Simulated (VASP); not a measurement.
Pd, 2 atoms in the cell. The structure is cubic, space group Fd-3m (No. 227). Conventional cell: a = 5.735 Å, b = 5.735 Å, c = 5.735 Å, α = 90.00°, β = 90.00°, γ = 90.00°. Within 3.3 Å of Pd (site symmetry -43m) lie 4 Pd at 2.48 Å. This isn't the form of Pd at room conditions, which is fcc.

* Program: VASP 6.6.1
* Task: single point
* Functional: r2SCAN
* Potentials or basis: VASP PAW PBE potentials, release 64 (Pd)
* Cutoff: 550 eV
* k mesh: 5 × 5 × 5
* Occupations: fermi-dirac, width 0.1 eV
* Spin: collinear spin
* Starting moments: [0.52, 0.52] μB
* Dipole correction: no
* Further INCAR settings: ALGO = Normal; EDIFF = 1e-06; NBANDS = 21

Potentials or basis: VASP PAW PBE potentials, release 64 (Pd).

The run is started by

```bash
$ cat potpaw_PBE.64/Pd/POTCAR > POTCAR
$ cp INCAR.step1 INCAR
$ mpirun -np 1 vasp_std > vasp.out
$ cp INCAR.step2 INCAR
$ mpirun -np 1 vasp_std > vasp.out
```

Hardware: 1 thread of Intel(R) Xeon(R) Processor (Emerald Rapids) (shared host).

Question: Estimate the wall time of this run.

Answer: Run time: 89 s on 1 thread of Intel(R) Xeon(R) Processor (Emerald Rapids), on a shared host, peak memory 0.21 GiB. Counts: k points 10.
